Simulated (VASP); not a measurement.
# InGa3As4 (P-43m) in VASP: notebook

Aim: see how the results for InGa3As4 move with the level of theory and the settings. Levels: PBE, r2SCAN. Tasks: single point, relaxation of cell and atoms.

Everything below comes from runs of VASP 6.6.1. Logs are shortened: lines on timing, memory, paths and dates and some standing lists are left out, and cuts for length are marked.

## Step 1: The cell of the first run

Symmetry: P-43m, No. 215, cubic system. The conventional cell has a = 5.779 Å, b = 5.779 Å, c = 5.779 Å, α = 90.00°, β = 90.00°, γ = 90.00°. Within 3.3 Å of Ga (site symmetry -42m) lie 4 As at 2.47 Å. Within 3.3 Å of As (site symmetry 3m) lie 3 Ga at 2.47 Å and 1 In at 2.60 Å. In (site symmetry -43m) has 4 As at 2.60 Å within 3.4 Å.

## Step 2: Single point, PBE

The input, INCAR:

```
SYSTEM = InGa3As4
PREC = Accurate
ENCUT = 520
EDIFF = 1E-7
ISMEAR = -1
SIGMA = 0.02
LREAL = .False.
LASPH = .True.
NELM = 80
ALGO = Normal
ISIF = 2
LWAVE = .False.
LCHARG = .False.
GGA = PE
NBANDS = 46
```

The input, KPOINTS:

```
regular mesh
0
Gamma
  4 4 4
  0 0 0
```

The input, POSCAR:

```
InGa3As4
1.0
    5.7792007558      0.0000000000      0.0000000000
    0.0000000000      5.7792007558      0.0000000000
    0.0000000000      0.0000000000      5.7792007558
Ga As In
3 4 1
Direct
    0.5000000000      0.0000000000      0.0000000000
    0.0000000000      0.5000000000      0.0000000000
    0.0000000000      0.0000000000      0.5000000000
    0.7595397503      0.2404602497      0.2404602497
    0.2404602497      0.7595397503      0.2404602497
    0.2404602497      0.2404602497      0.7595397503
    0.7595397503      0.7595397503      0.7595397503
    0.5000000000      0.5000000000      0.5000000000
```

Potentials or basis: VASP PAW PBE potentials, release 64 (Ga_d, As, In_d).

Command:

```console
cat potpaw_PBE.64/Ga_d/POTCAR potpaw_PBE.64/As/POTCAR potpaw_PBE.64/In_d/POTCAR > POTCAR
mpirun -np 1 vasp_std > vasp.out
```

OUTCAR:

```text
SYSTEM = InGa3As4
   PREC = Accurate
   ENCUT = 520
   EDIFF = 1E-7
   ISMEAR = -1
   LREAL = .False.
   LASPH = .True.
   NELM = 80
   ISIF = 2
   GGA = PE

 ion  position               nearest neighbor table
   1  0.500  0.000  0.000-   4 2.47   5 2.47   6 2.47   7 2.47
   2  0.000  0.500  0.000-   4 2.47   5 2.47   6 2.47   7 2.47
   3  0.000  0.000  0.500-   4 2.47   5 2.47   6 2.47   7 2.47
   4  0.760  0.240  0.240-   1 2.47   2 2.47   3 2.47   8 2.60
   5  0.240  0.760  0.240-   1 2.47   2 2.47   3 2.47   8 2.60
   6  0.240  0.240  0.760-   1 2.47   2 2.47   3 2.47   8 2.60
   7  0.760  0.760  0.760-   1 2.47   2 2.47   3 2.47   8 2.60
   8  0.500  0.500  0.500-   4 2.60   5 2.60   6 2.60   7 2.60

  LATTYP: Found a simple cubic cell.
 ALAT       =     5.7792007558

  Lattice vectors:

 A1 = (   5.7792007558,   0.0000000000,   0.0000000000)
 A2 = (   0.0000000000,   5.7792007558,   0.0000000000)
 A3 = (   0.0000000000,   0.0000000000,   5.7792007558)

Analysis of symmetry for initial positions (statically):
=====================================================================
 Subroutine PRICEL returns:
 Original cell was already a primitive cell.

 Routine SETGRP: Setting up the symmetry group for a
 simple cubic supercell.

 Subroutine GETGRP returns: Found 24 space group operations
 (whereof 24 operations were pure point group operations)
 out of a pool of 48 trial point group operations.

The static configuration has the point symmetry T_d .

Analysis of symmetry for dynamics (positions and initial velocities):
=====================================================================
 Subroutine PRICEL returns:
 Original cell was already a primitive cell.

 Routine SETGRP: Setting up the symmetry group for a
 simple cubic supercell.

 Subroutine GETGRP returns: Found 24 space group operations
 (whereof 24 operations were pure point group operations)
 out of a pool of 48 trial point group operations.

The dynamic configuration has the point symmetry T_d .

 Subroutine INISYM returns: Found 24 space group operations
 (whereof 24 operations are pure point group operations),
 and found     1 'primitive' translations

----------------------------------------------------------------------------------------

                                     Primitive cell

  volume of cell :     193.0205

  direct lattice vectors                    reciprocal lattice vectors
     5.779200756  0.000000000  0.000000000     0.173034307  0.000000000  0.000000000
     0.000000000  5.779200756  0.000000000     0.000000000  0.173034307  0.000000000
     0.000000000  0.000000000  5.779200756     0.000000000  0.000000000  0.173034307

  length of vectors
     5.779200756  5.779200756  5.779200756     0.173034307  0.173034307  0.173034307

  position of ions in fractional coordinates (direct lattice)
     0.500000000  0.000000000  0.000000000
     0.000000000  0.500000000  0.000000000
     0.000000000  0.000000000  0.500000000
     0.759539750  0.240460250  0.240460250
     0.240460250  0.759539750  0.240460250
     0.240460250  0.240460250  0.759539750
     0.759539750  0.759539750  0.759539750
     0.500000000  0.500000000  0.500000000

  ion indices of the primitive-cell ions
   primitive index   ion index
                 1           1
                 2           2
                 3           3
                 4           4
                 5           5
                 6           6
                 7           7
                 8           8

----------------------------------------------------------------------------------------

 KPOINTS: regular mesh

Automatic generation of k-mesh.
 Grid dimensions read from file:
 generate k-points for:    4    4    4

 Generating k-lattice:

  Cartesian coordinates                     Fractional coordinates (reciprocal lattice)
     0.043258577  0.000000000  0.000000000     0.250000000  0.000000000  0.000000000
     0.000000000  0.043258577  0.000000000     0.000000000  0.250000000  0.000000000
     0.000000000  0.000000000  0.043258577     0.000000000  0.000000000  0.250000000

  Length of vectors
     0.043258577  0.043258577  0.043258577

  Shift w.r.t. Gamma in fractional coordinates (k-lattice)
     0.000000000  0.000000000  0.000000000

 Subroutine IBZKPT returns following result:
 ===========================================

 Found     10 irreducible k-points:

 Following reciprocal coordinates:
            Coordinates               Weight
  0.000000  0.000000  0.000000      1.000000
  0.250000  0.000000  0.000000      6.000000
  0.500000  0.000000  0.000000      3.000000
  0.250000  0.250000  0.000000     12.000000
  0.500000  0.250000  0.000000     12.000000
  0.500000  0.500000  0.000000      3.000000
  0.250000  0.250000  0.250000      8.000000
  0.500000  0.250000  0.250000     12.000000
  0.500000  0.500000  0.250000      6.000000
  0.500000  0.500000  0.500000      1.000000
   k-points           NKPTS =     10   k-points in BZ     NKDIM =     10   number of bands    NBANDS=     46
   number of dos      NEDOS =    301   number of ions     NIONS =      8
   total plane-waves  NPLWV = 110592
   dimension x,y,z NGX =    48 NGY =   48 NGZ =   48
   dimension x,y,z NGXF=    96 NGYF=   96 NGZF=   96
   ions per type =               3   4   1
   NGX,Y,Z   is equivalent  to a cutoff of  13.81, 13.81, 13.81 a.u.
   NGXF,Y,Z  is equivalent  to a cutoff of  27.62, 27.62, 27.62 a.u.
 SYSTEM =  InGa3As4
   PREC   = accura    normal or accurate (medium, high low for compatibility)
   ISTART =      0    job   : 0-new  1-cont  2-samecut
   ICHARG =      2    charge: 1-file 2-atom 10-const
   ISPIN  =      1    spin polarized calculation?
   LNONCOLLINEAR =      F non collinear calculations
   LSORBIT =      F    spin-orbit coupling
   LASPH  =      T    aspherical Exc in radial PAW
   ENCUT  =  520.0 eV  38.22 Ry    6.18 a.u.  10.75 10.75 10.75*2*pi/ulx,y,z
   NELM   =     80;   NELMIN=  2; NELMDL= -5     # of ELM steps
   EDIFF  = 0.1E-06   stopping-criterion for ELM
   LREAL  =      F    real-space projection
   EDIFFG = 0.1E-05   stopping-criterion for IOM
   NSW    =      0    number of steps for IOM
   IBRION =     -1    ionic relax: 0-MD 1-quasi-New 2-CG
   NFREE  =      0    steps in history (QN), initial steepest desc. (CG)
   ISIF   =      2    stress and relaxation
   ISYM   =      2    0-nonsym 1-usesym 2-fastsym
   POTIM  = 0.5000    time-step for ionic-motion
   TEBEG  =    0.0;   TEEND  =   0.0 temperature during run
   PSTRESS=    0.0 pullay stress
   NELECT =      72.0000    total number of electrons
   NUPDOWN=      -1.0000    fix difference up-down
   EMIN   =  10.00;   EMAX   =-10.00  energy-range for DOS
   EFERMI =   0.00;   METHOD = LEGACY
   ISMEAR =    -1;   SIGMA  =   0.02  broadening in eV -4-tet -1-fermi 0-gaus
   EFERMI_NEDOS =   21; number of points for ismear=-14 and -15
   IALGO  =     38    algorithm
   IMIX   =      4    mixing-type and parameters
     AMIX     =   0.40;   BMIX     =  1.00
     AMIX_MAG =   1.60;   BMIX_MAG =  1.00
  volume/ion in A,a.u.               =      24.13       162.82
  Fermi-wavevector in a.u.,A,eV,Ry     =   1.178468  2.226982 18.895600  1.388787
  Thomas-Fermi vector in A             =   2.314797
   LORBIT       =      0    0 simple, 1 ext, 2 COOP (PROOUT), +10 PAW based schemes
   GGA     = PE    functional components
   LHFCALC =     F    Hartree Fock is set to
   AEXX    =    0.0000 exact exchange contribution
   IVDW    =     0    specifies the selected vdW correction
   LEPSILON=     F    determine dielectric tensor
   LRPA    =     F    only Hartree local field effects (RPA)
 non-spin polarized calculation
  energy-cutoff  :      520.00
  volume of cell :      193.02
 maximum number of plane-waves:      5232
 NGX is ok and might be reduce to    48
   NGX = 21   NGY = 21   NGZ = 21

 number of electron      72.0000047 magnetization

 Free energy of the ion-electron system (eV)
  ---------------------------------------------------
  ext. energy  EPLUGINS =         0.00000000
  ---------------------------------------------------
  free energy    TOTEN  =       -32.31601171 eV

  energy without entropy =      -32.31554892  energy(sigma->0) =      -32.31578032

 E-fermi :   4.0600     XC(G=0):  -9.4004

 val. band max:        3.9918300441   @ k =   0.0000   0.0000   0.0000
 cond. band min:       4.1049206218   @ k =   0.0000   0.0000   0.0000
 fundamental gap:      0.1130905777
 Fermi energy:         4.0600448005

 k-point     1 :       0.0000    0.0000    0.0000
  band No.  band energies     occupation
      1     -10.8953      2.00000
      2     -10.8953      2.00000
      3     -10.8953      2.00000
      4     -10.8079      2.00000
      5     -10.8079      2.00000
      6     -10.8079      2.00000
[... 38 lines left out ...]
     45       7.7941      0.00000
     46       7.7941      0.00000

 k-point     2 :       0.2500    0.0000    0.0000
  band No.  band energies     occupation
      1     -10.8903      2.00000
      2     -10.8903      2.00000
      3     -10.8862      2.00000
      4     -10.8202      2.00000
      5     -10.8053      2.00000
      6     -10.8053      2.00000
[... 38 lines left out ...]
     45       8.6898      0.00000
     46       8.6898      0.00000

 k-point     3 :       0.5000    0.0000    0.0000
  band No.  band energies     occupation
      1     -10.8848      2.00000
      2     -10.8848      2.00000
      3     -10.8719      2.00000
      4     -10.8374      2.00000
      5     -10.7997      2.00000
      6     -10.7997      2.00000
[... 38 lines left out ...]
     45       9.1657      0.00000
     46       9.1657      0.00000

 k-point     4 :       0.2500    0.2500    0.0000
  band No.  band energies     occupation
      1     -10.8871      2.00000
      2     -10.8842      2.00000
      3     -10.8796      2.00000
      4     -10.8293      2.00000
      5     -10.8047      2.00000
      6     -10.8040      2.00000
[... 38 lines left out ...]
     45       8.4990      0.00000
     46       9.2330      0.00000

 k-point     5 :       0.5000    0.2500    0.0000
  band No.  band energies     occupation
      1     -10.8834      2.00000
      2     -10.8782      2.00000
      3     -10.8676      2.00000
      4     -10.8440      2.00000
      5     -10.8008      2.00000
      6     -10.8005      2.00000
[... 38 lines left out ...]
     45       9.2455      0.00000
     46       9.2688      0.00000

 k-point     6 :       0.5000    0.5000    0.0000
  band No.  band energies     occupation
      1     -10.8817      2.00000
      2     -10.8634      2.00000
      3     -10.8634      2.00000
      4     -10.8593      2.00000
      5     -10.8005      2.00000
      6     -10.7975      2.00000
[... 38 lines left out ...]
     45       9.4322      0.00000
     46       9.5170      0.00000

 k-point     7 :       0.2500    0.2500    0.2500
  band No.  band energies     occupation
      1     -10.8855      2.00000
      2     -10.8768      2.00000
      3     -10.8768      2.00000
      4     -10.8375      2.00000
      5     -10.8037      2.00000
      6     -10.8037      2.00000
[... 38 lines left out ...]
     45       8.6408      0.00000
     46       9.4861      0.00000

 k-point     8 :       0.5000    0.2500    0.2500
  band No.  band energies     occupation
      1     -10.8827      2.00000
      2     -10.8738      2.00000
      3     -10.8658      2.00000
      4     -10.8500      2.00000
      5     -10.8019      2.00000
      6     -10.8005      2.00000
[... 38 lines left out ...]
     45       9.4100      0.00000
     46       9.6126      0.00000

 k-point     9 :       0.5000    0.5000    0.2500
  band No.  band energies     occupation
      1     -10.8815      2.00000
      2     -10.8640      2.00000
      3     -10.8640      2.00000
      4     -10.8618      2.00000
      5     -10.8011      2.00000
      6     -10.7998      2.00000
[... 38 lines left out ...]
     45       8.7963      0.00000
     46       9.0920      0.00000

 k-point    10 :       0.5000    0.5000    0.5000
  band No.  band energies     occupation
      1     -10.8812      2.00000
      2     -10.8646      2.00000
      3     -10.8646      2.00000
      4     -10.8646      2.00000
      5     -10.8019      2.00000
      6     -10.8019      2.00000
[... 38 lines left out ...]
     45       8.7236      0.00000
     46       8.7326      0.00000

------------------------ aborting loop because EDIFF is reached ----------------------------------------

  FORCE on cell =-STRESS in cart. coord.  units (eV):
  Direction    XX          YY          ZZ          XY          YZ          ZX
  --------------------------------------------------------------------------------------
  -------------------------------------------------------------------------------------
  Total        3.1982613      3.1982613      3.1982613      0.0000000     -0.0000000      0.0000000
  in kB       26.5473507     26.5473507     26.5473507      0.0000000     -0.0000000      0.0000000
  external PRESSURE =      26.5473507 kB  Pullay stress =       0.0000000 kB

 VOLUME and BASIS-vectors are now :
 -----------------------------------------------------------------------------
  energy-cutoff  :      520.00
  volume of cell :      193.02
      direct lattice vectors                 reciprocal lattice vectors
     5.779200756  0.000000000  0.000000000     0.173034307  0.000000000  0.000000000
     0.000000000  5.779200756  0.000000000     0.000000000  0.173034307  0.000000000
     0.000000000  0.000000000  5.779200756     0.000000000  0.000000000  0.173034307

 POSITION                                       TOTAL-FORCE (eV/Angst)
 -----------------------------------------------------------------------------------
      2.88960      0.00000      0.00000        -0.000000     -0.000000      0.000000
      0.00000      2.88960      0.00000        -0.000000     -0.000000      0.000000
      0.00000      0.00000      2.88960        -0.000000      0.000000     -0.000000
      4.38953      1.38967      1.38967        -0.001084      0.001084      0.001084
      1.38967      4.38953      1.38967         0.001084     -0.001084      0.001084
      1.38967      1.38967      4.38953         0.001084      0.001084     -0.001084
      4.38953      4.38953      4.38953        -0.001084     -0.001084     -0.001084
      2.88960      2.88960      2.88960        -0.000000      0.000000      0.000000
 -----------------------------------------------------------------------------------
    total drift:                                0.000000      0.000000      0.000000

  FREE ENERGIE OF THE ION-ELECTRON SYSTEM (eV)
  ---------------------------------------------------
  free  energy   TOTEN  =       -32.3160117135 eV

  energy  without entropy=      -32.3155489210  energy(sigma->0) =      -32.31578032
```

Wall time 1.9 min (1 thread of AMD EPYC 7R13 (Zen 3), shared host); peak memory 0.34 GiB.

What came out:

```
Free energy            : -32.3160 eV
Pressure               : 2.7 GPa
Band gap on the k mesh : 0.11 eV
```

Caveat: spin-orbit coupling is left out, which moves the levels of the heavy elements.

(Part 1 of 3 ends here.)
